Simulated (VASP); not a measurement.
# Ba8Zr8HO23 (a cell with a defect) in VASP: a series of runs

Runs on Ba8Zr8HO23 (a cell with a defect). Level: PBEsol. Tasks: single point.

Program: VASP 6.6.1. These are calculated values, not measurements. Logs are shortened: lines on timing, memory, paths and dates and some standing lists are left out, and cuts for length are marked.

## (1) The cell of the first run

The cell holds a defect, 40 atoms: a = 8.362 Å, b = 8.362 Å, c = 8.362 Å, α = 90.00°, β = 90.00°, γ = 90.00°.

## (2) Single point, PBEsol, collinear spin

Contents of INCAR:

```
PREC = Accurate ; ENCUT = 520
EDIFF = 1E-6 ; ISMEAR = -1
SIGMA = 0.05 ; LREAL = Auto
LASPH = T ; NELM = 200
ALGO = Normal ; ISIF = 2
LWAVE = F ; LCHARG = T
ISPIN = 2 ; MAGMOM = 0 0 0 0 0 0 0 0 0.333 0.333 0 0 0 0 0 0 0 0 0 0 0 0 0 0 0 0 0 0 0 0 0 0 0 0 0 0 0 0 0 0.333
LORBIT = 11 ; LMAXMIX = 4
GGA = PS ; LELF = T
LVHAR = T ; ISYM = -1
NBANDS = 188 ; GGA_COMPAT = F
```

Contents of KPOINTS:

```
explicit points
1
Reciprocal
  0.25000000   0.25000000   0.25000000 1
```

Contents of POSCAR:

```
Ba8Zr8HO23
1.0
    8.3619610000      0.0000000000      0.0000000000
    0.0000000000      8.3619610000      0.0000000000
    0.0000000000      0.0000000000      8.3619610000
Ba Zr O H
8 8 23 1
Direct
    0.9990380000      0.9984600000      0.9984380000
    0.9981430000      0.9976940000      0.4997350000
    0.9967130000      0.5037440000      0.9997640000
    0.9973110000      0.5030090000      0.4998490000
    0.5036810000      0.9963170000      0.9998760000
    0.5030860000      0.9969700000      0.4997650000
    0.5015710000      0.5017250000      0.0012430000
    0.5022890000      0.5020810000      0.4998270000
    0.2501890000      0.2500210000      0.2429610000
    0.2504140000      0.2503260000      0.7566130000
    0.2497370000      0.7507520000      0.2509000000
    0.2508000000      0.7494510000      0.7487540000
    0.7508930000      0.2495590000      0.2509350000
    0.7495820000      0.2505100000      0.7487760000
    0.7497730000      0.7495590000      0.2496000000
    0.7507480000      0.7504690000      0.7499890000
    0.2509330000      0.2510460000      0.9997840000
    0.2502870000      0.7495780000      0.9997230000
    0.2498610000      0.7511900000      0.4997330000
    0.7492100000      0.2504050000      0.9998340000
    0.7510530000      0.2500870000      0.4997980000
    0.7499290000      0.7500030000      0.9997190000
    0.7502100000      0.7503840000      0.4998510000
    0.0015500000      0.2522030000      0.2561490000
    0.0019470000      0.2515990000      0.7426640000
    0.9997540000      0.7498550000      0.2483210000
    0.0000170000      0.7498910000      0.7516740000
    0.4984640000      0.2490860000      0.2588120000
    0.4989170000      0.2474600000      0.7416390000
    0.5003590000      0.7498430000      0.2481200000
    0.5006880000      0.7508960000      0.7508150000
    0.2516360000      0.0014130000      0.2557120000
    0.2501110000      0.0018280000      0.7429670000
    0.2498910000      0.4985590000      0.2579430000
    0.2494270000      0.4989430000      0.7422600000
    0.7506970000      0.9997040000      0.2485020000
    0.7517230000      0.9999570000      0.7517550000
    0.7493290000      0.5002150000      0.2481890000
    0.7492560000      0.5005640000      0.7509270000
    0.2496870000      0.2490670000      0.4997710000
```

Potentials or basis: VASP PAW PBE potentials, release 64 (Ba_sv, Zr_sv, O, H).

Command:

```
$ cat potpaw_PBE.64/Ba_sv/POTCAR potpaw_PBE.64/Zr_sv/POTCAR potpaw_PBE.64/O/POTCAR potpaw_PBE.64/H/POTCAR > POTCAR
$ mpirun -np 1 vasp_std > vasp.out
```

OUTCAR:

```text
PREC = Accurate
   ENCUT = 520
   EDIFF = 1E-6
   ISMEAR = -1
   LREAL = Auto
   LASPH = T
   NELM = 200
   ISIF = 2
   ISPIN = 2
   LORBIT = 11
   GGA = PS
   ISYM = -1

 ion  position               nearest neighbor table
   1  0.999  0.998  0.998-  37 2.92  27 2.93  22 2.94  36 2.95  26 2.95  18 2.96  20 2.97  17 2.98
                            33 3.00  25 3.01  32 3.01  24 3.02  16 3.60  10 3.60   9 3.61  15 3.62
   2  0.998  0.998  0.500-  23 2.93  33 2.93  25 2.94  32 2.94  24 2.95  19 2.95  37 2.95  36 2.95
                            26 2.95  21 2.95  27 2.96  16 3.60  15 3.60  11 3.61  13 3.61  12 3.62
   3  0.997  0.504  1.000-  22 2.92  27 2.92  26 2.93  38 2.93  39 2.93  18 2.95  20 2.96  17 3.00
                            24 3.00  25 3.01  35 3.02  34 3.02  16 3.58  15 3.59  10 3.62   9 3.62
   4  0.997  0.503  0.500-  25 2.92  23 2.92  24 2.92  34 2.92  35 2.92  26 2.95  27 2.95  39 2.95
                            21 2.95  38 2.95  19 2.96  16 3.59  15 3.59  13 3.62  12 3.62  11 3.62
   5  0.504  0.996  1.000-  22 2.91  31 2.92  30 2.93  36 2.93  37 2.93  20 2.95  18 2.96  17 3.00
                            32 3.00  29 3.01  33 3.02  28 3.03  15 3.59  16 3.59   9 3.62  11 3.62
   6  0.503  0.997  0.500-  29 2.91  28 2.92  23 2.92  32 2.93  33 2.93  31 2.94  30 2.95  36 2.95
                            19 2.95  37 2.96  21 2.96  15 3.59  16 3.59  11 3.61  12 3.62  14 3.62
   7  0.502  0.502  0.001-  38 2.93  30 2.93  22 2.94  39 2.94  20 2.95  18 2.95  31 2.95  17 2.96
                            34 3.01  28 3.02  35 3.02  29 3.04  15 3.59   9 3.60  10 3.61  16 3.62
   8  0.502  0.502  0.500-  28 2.92  34 2.92  35 2.93  23 2.93  29 2.94  39 2.95  38 2.95  30 2.95
                            31 2.96  21 2.96  19 2.97  15 3.60  16 3.61  12 3.61  14 3.61  13 3.62
   9  0.250  0.250  0.243-  17 2.03  28 2.08  32 2.08  34 2.08  24 2.08  40 2.15   7 3.60   1 3.61
                             5 3.62   3 3.62   8 3.67   2 3.67   6 3.68   4 3.68
  10  0.250  0.250  0.757-  17 2.03  25 2.08  33 2.08  29 2.08  35 2.08  40 2.15   1 3.60   7 3.61
                             3 3.62   5 3.62   8 3.67   2 3.68   4 3.68   6 3.68
  11  0.250  0.751  0.251-  19 2.08  26 2.09  30 2.10  32 2.10  18 2.10  34 2.11   2 3.61   6 3.61
                             4 3.62   8 3.62   7 3.62   5 3.62   1 3.63   3 3.63
[... 15 lines left out ...]
  22  0.750  0.750  1.000-  16 2.09  15 2.09   5 2.91   3 2.92   7 2.94   1 2.94
[... 15 lines left out ...]
  38  0.749  0.500  0.248-  15 2.09  13 2.10   7 2.93   3 2.93   8 2.95   4 2.95
  39  0.749  0.501  0.751-  16 2.09  14 2.09   3 2.93   7 2.94   8 2.95   4 2.95
  40  0.250  0.249  0.500-   9 2.15  10 2.15

IMPORTANT INFORMATION: All symmetrisations will be switched off!
NOSYMM: (Re-)initialisation of all symmetry stuff for point group C_1.

----------------------------------------------------------------------------------------

                                     Primitive cell

  volume of cell :     584.6883

  direct lattice vectors                    reciprocal lattice vectors
     8.361961000  0.000000000  0.000000000     0.119589173  0.000000000  0.000000000
     0.000000000  8.361961000  0.000000000     0.000000000  0.119589173  0.000000000
     0.000000000  0.000000000  8.361961000     0.000000000  0.000000000  0.119589173

  length of vectors
     8.361961000  8.361961000  8.361961000     0.119589173  0.119589173  0.119589173

  position of ions in fractional coordinates (direct lattice)
     0.999038000  0.998460000  0.998438000
     0.998143000  0.997694000  0.499735000
     0.996713000  0.503744000  0.999764000
     0.997311000  0.503009000  0.499849000
     0.503681000  0.996317000  0.999876000
     0.503086000  0.996970000  0.499765000
[... 32 lines left out ...]
     0.749256000  0.500564000  0.750927000
     0.249687000  0.249067000  0.499771000

  ion indices of the primitive-cell ions
   primitive index   ion index
                 1           1
                 2           2
                 3           3
                 4           4
                 5           5
                 6           6
[... 32 lines left out ...]
                39          39
                40          40

----------------------------------------------------------------------------------------

 KPOINTS: explicit points

Read explicit list of k-points.

 Found      1 k-points:

 Following reciprocal coordinates:
            Coordinates               Weight
  0.250000  0.250000  0.250000      1.000000
   k-points           NKPTS =      1   k-points in BZ     NKDIM =      1   number of bands    NBANDS=    188
   number of dos      NEDOS =    301   number of ions     NIONS =     40
   total plane-waves  NPLWV = 262144
   dimension x,y,z NGX =    64 NGY =   64 NGZ =   64
   dimension x,y,z NGXF=   128 NGYF=  128 NGZF=  128
   ions per type =               8   8  23   1
   NGX,Y,Z   is equivalent  to a cutoff of  12.72, 12.72, 12.72 a.u.
   NGXF,Y,Z  is equivalent  to a cutoff of  25.45, 25.45, 25.45 a.u.
 SYSTEM =  unknown system
   PREC   = accura    normal or accurate (medium, high low for compatibility)
   ISTART =      0    job   : 0-new  1-cont  2-samecut
   ICHARG =      2    charge: 1-file 2-atom 10-const
   ISPIN  =      2    spin polarized calculation?
   LNONCOLLINEAR =      F non collinear calculations
   LSORBIT =      F    spin-orbit coupling
   LASPH  =      T    aspherical Exc in radial PAW
   ENCUT  =  520.0 eV  38.22 Ry    6.18 a.u.  15.55 15.55 15.55*2*pi/ulx,y,z
   NELM   =    200;   NELMIN=  2; NELMDL= -5     # of ELM steps
   EDIFF  = 0.1E-05   stopping-criterion for ELM
   LREAL  =      T    real-space projection
   EDIFFG = 0.1E-04   stopping-criterion for IOM
   NSW    =      0    number of steps for IOM
   IBRION =     -1    ionic relax: 0-MD 1-quasi-New 2-CG
   NFREE  =      0    steps in history (QN), initial steepest desc. (CG)
   ISIF   =      2    stress and relaxation
   ISYM   =     -1    0-nonsym 1-usesym 2-fastsym
   POTIM  = 0.5000    time-step for ionic-motion
   TEBEG  =    0.0;   TEEND  =   0.0 temperature during run
   PSTRESS=    0.0 pullay stress
   NELECT =     315.0000    total number of electrons
   NUPDOWN=      -1.0000    fix difference up-down
   EMIN   =  10.00;   EMAX   =-10.00  energy-range for DOS
   EFERMI =   0.00;   METHOD = LEGACY
   ISMEAR =    -1;   SIGMA  =   0.05  broadening in eV -4-tet -1-fermi 0-gaus
   EFERMI_NEDOS =   21; number of points for ismear=-14 and -15
   IALGO  =     38    algorithm
   IMIX   =      4    mixing-type and parameters
     AMIX     =   0.40;   BMIX     =  1.00
     AMIX_MAG =   1.60;   BMIX_MAG =  1.00
  volume/ion in A,a.u.               =      14.62        98.64
  Fermi-wavevector in a.u.,A,eV,Ry     =   1.332100  2.517304 24.143413  1.774491
  Thomas-Fermi vector in A             =   2.461061
   LORBIT       =     11    0 simple, 1 ext, 2 COOP (PROOUT), +10 PAW based schemes
   GGA     = PS    functional components
   LHFCALC =     F    Hartree Fock is set to
   AEXX    =    0.0000 exact exchange contribution
   IVDW    =     0    specifies the selected vdW correction
   LEPSILON=     F    determine dielectric tensor
   LRPA    =     F    only Hartree local field effects (RPA)
 spin polarized calculation
  energy-cutoff  :      520.00
  volume of cell :      584.69
 maximum number of plane-waves:     15747
 NGX is ok and might be reduce to    64
   NGX = 31   NGY = 31   NGZ = 31

 number of electron     315.0000025 magnetization       0.4114815

 Free energy of the ion-electron system (eV)
  ---------------------------------------------------
  ext. energy  EPLUGINS =         0.00000000
  ---------------------------------------------------
  free energy    TOTEN  =      -341.49224408 eV

  energy without entropy =     -341.38336920  energy(sigma->0) =     -341.43780664

 E-fermi :   7.3040     XC(G=0): -11.0094

 val. band max:        3.4410388519   @ k =   0.2500   0.2500   0.2500
 cond. band min:       7.3064801670   @ k =   0.2500   0.2500   0.2500
 fundamental gap:      3.8654413151
 Fermi energy:         7.3040392080

 spin component 1

 k-point     1 :       0.2500    0.2500    0.2500
  band No.  band energies     occupation
      1     -43.1226      1.00000
      2     -43.1196      1.00000
      3     -43.0731      1.00000
      4     -43.0666      1.00000
      5     -43.0515      1.00000
      6     -43.0489      1.00000
[... 161 lines left out ...]
    168       8.9594      0.00000
    169       8.9913      0.00000
 Fermi energy:         7.3040392080

 spin component 2

 k-point     1 :       0.2500    0.2500    0.2500
  band No.  band energies     occupation
      1     -43.0805      1.00000
      2     -43.0775      1.00000
      3     -43.0660      1.00000
      4     -43.0595      1.00000
      5     -43.0355      1.00000
      6     -43.0329      1.00000
[... 161 lines left out ...]
    168       8.9730      0.00000
    169       9.0073      0.00000
 [bands above 169 left out]

------------------------ aborting loop because EDIFF is reached ----------------------------------------

  FORCE on cell =-STRESS in cart. coord.  units (eV):
  Direction    XX          YY          ZZ          XY          YZ          ZX
  --------------------------------------------------------------------------------------
  -------------------------------------------------------------------------------------
  Total        4.5079999      4.7057651      4.7306822     -2.2090188     -1.1878063     -1.1455473
  in kB       12.3529325     12.8948536     12.9631319     -6.0532077     -3.2548562     -3.1390568
  external PRESSURE =      12.7369727 kB  Pullay stress =       0.0000000 kB

 VOLUME and BASIS-vectors are now :
 -----------------------------------------------------------------------------
  energy-cutoff  :      520.00
  volume of cell :      584.69
      direct lattice vectors                 reciprocal lattice vectors
     8.361961000  0.000000000  0.000000000     0.119589173  0.000000000  0.000000000
     0.000000000  8.361961000  0.000000000     0.000000000  0.119589173  0.000000000
     0.000000000  0.000000000  8.361961000     0.000000000  0.000000000  0.119589173

 POSITION                                       TOTAL-FORCE (eV/Angst)
 -----------------------------------------------------------------------------------
      8.35392      8.34908      8.34890        -0.058460     -0.049516      0.003413
      8.34643      8.34268      4.17876        -0.031742     -0.019657      0.010258
      8.33448      4.21229      8.35999         0.002206     -0.009687      0.002893
      8.33948      4.20614      4.17972        -0.009104      0.003699     -0.002682
      4.21176      8.33116      8.36092        -0.001506      0.008978     -0.004562
      4.20679      8.33662      4.17902         0.008703     -0.000078      0.003915
[... 32 lines left out ...]
      6.26525      4.18570      6.27922        -0.002045     -0.041459     -0.006995
      2.08787      2.08269      4.17907        -0.005615      0.005537      0.000635
 -----------------------------------------------------------------------------------
    total drift:                                0.010951      0.012463     -0.007164

  FREE ENERGIE OF THE ION-ELECTRON SYSTEM (eV)
  ---------------------------------------------------
  free  energy   TOTEN  =      -341.4922440832 eV

  energy  without entropy=     -341.3833692034  energy(sigma->0) =     -341.43780664

 total charge

# of ion       s       p       d       tot
------------------------------------------
    1        1.997   5.614   0.283   7.893
    2        1.997   5.615   0.291   7.903
    3        1.997   5.614   0.286   7.897
    4        1.998   5.613   0.293   7.903
    5        1.997   5.614   0.286   7.897
    6        1.998   5.613   0.293   7.904
[... 32 lines left out ...]
   39        1.558   3.469   0.000   5.026
   40        0.544   0.004   0.000   0.548
--------------------------------------------------
tot         69.966 173.273  14.257 257.496

 magnetization (x)

# of ion       s       p       d       tot
------------------------------------------
    1        0.000  -0.000   0.003   0.003
    2        0.000   0.000   0.007   0.007
    3        0.000  -0.000   0.004   0.004
    4        0.000  -0.000   0.003   0.003
    5        0.000  -0.000   0.004   0.004
    6        0.000  -0.000   0.003   0.003
[... 32 lines left out ...]
   39       -0.000  -0.001   0.000  -0.001
   40       -0.001   0.000   0.000  -0.001
--------------------------------------------------
tot          0.001  -0.014   0.287   0.273
```

Run time: 14 min. Hardware: 1 thread of Intel Xeon Platinum 8259CL at 2.50GHz (Skylake/Cascade Lake), shared host; peak memory 0.87 GiB.

What came out:

```
Free energy                                           : -341.4922 eV
Pressure                                              : 1.3 GPa
Largest force                                         : 0.109 eV/Å
Band gap on the k mesh                                : 3.87 eV
Net moment                                            : 0.41 μB per cell
Site moments                                          : Ba +0.00, +0.01 (each value once); Zr +0.07, +0.03, +0.01 (each value once); O -0.01, -0.00, +0.00 (each value once); H -0.00 μB
Valence electrons inside the program's atomic spheres : Ba 7.89, 7.90 (each value once); Zr 9.81, 9.76, 9.78 (each value once); O 5.04, 5.02, 5.03 (each value once); H 0.55
```

Forces in eV/Å, atoms in the order of the input:
```
Ba  -0.058 -0.050  0.003
Ba  -0.032 -0.020  0.010
Ba   0.002 -0.010  0.003
Ba  -0.009  0.004 -0.003
Ba  -0.002  0.009 -0.005
Ba   0.009  0.000  0.004
Ba   0.059  0.052 -0.008
Ba   0.034  0.030 -0.004
Zr  -0.020 -0.015 -0.026
Zr   0.022  0.008  0.022
Zr   0.012 -0.029 -0.012
Zr  -0.016  0.042  0.000
Zr  -0.035  0.013  0.001
Zr   0.026 -0.015 -0.009
Zr   0.011  0.019 -0.042
Zr  -0.023 -0.001  0.039
O    0.006 -0.002  0.001
O   -0.001 -0.002  0.006
O    0.004 -0.005  0.005
O    0.002 -0.004  0.000
O    0.007  0.001  0.005
O    0.002  0.000  0.018
O    0.007 -0.006 -0.016
O    0.093 -0.046  0.021
O    0.053 -0.034  0.003
O    0.028  0.005  0.008
O    0.053 -0.002 -0.012
O   -0.049  0.039 -0.012
O   -0.095  0.047 -0.010
O   -0.039 -0.004  0.009
O   -0.040 -0.004 -0.004
O   -0.044  0.089  0.022
O   -0.036  0.051  0.001
O    0.032 -0.058  0.005
O    0.039 -0.099 -0.023
O    0.003  0.023  0.004
O    0.003  0.043 -0.011
O   -0.003 -0.033  0.010
O   -0.002 -0.041 -0.007
H   -0.006  0.006  0.001
```

Stress tensor (GPa, compression positive):
```
 1.24 -0.61 -0.31
-0.61  1.29 -0.33
-0.31 -0.33  1.30
```

Caveat: the PAW data sets were made with another functional, which shifts forces and pressure a little; spin-orbit coupling is left out, which moves the levels of the heavy elements.

(Part 1 of 2 ends here.)
